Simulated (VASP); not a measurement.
# GaP: single point with PBE+D3(BJ)

The system is GaP, a slab with vacuum.

```
Ga P
1.0
     3.88626    0.00000    0.00000
    -1.94313    3.36560    0.00000
     0.00000    0.00000   17.45800
Ga P
1 1
Direct
  0.33333 0.66667 0.51312
  0.66667 0.33333 0.48688
```

* Program: VASP 6.6.1
* Task: single point
* Functional: PBE
* Dispersion: D3(BJ)
* Potentials or basis: VASP PAW PBE potentials, release 64 (Ga_d, P)
* Cutoff: 400 eV
* k mesh: 12 × 12 × 1
* Occupations: gaussian, width 0.05 eV
* Spin: no spin polarisation

| Quantity | Value |
| --- | --- |
| Largest force | 0.109 eV/Å |
| Band gap on the k mesh | 1.83 eV (least direct gap 2.13 eV) |
| Dispersion energy per atom | -0.129 eV |

Forces in eV/Å, atoms in the order of the input:
```
Ga   0.000  0.000 -0.109
P    0.000  0.000  0.109
```

Levels at points of the mesh, in eV from the valence-band top:
```
           k point  band 6  band 7  band 8  band 9  band 10  band 11  band 12  band 13
(0.00, 0.00, 0.00)  -10.92   -2.32   -0.32   -0.32     1.83     3.68     4.97     4.97
(0.50, 0.00, 0.00)   -9.22   -6.05   -1.76   -0.44     2.03     2.77     6.70     7.44
```

It took 2.1 min on 1 thread of Intel Xeon 8481C, on a shared host, peak memory 0.31 GiB.
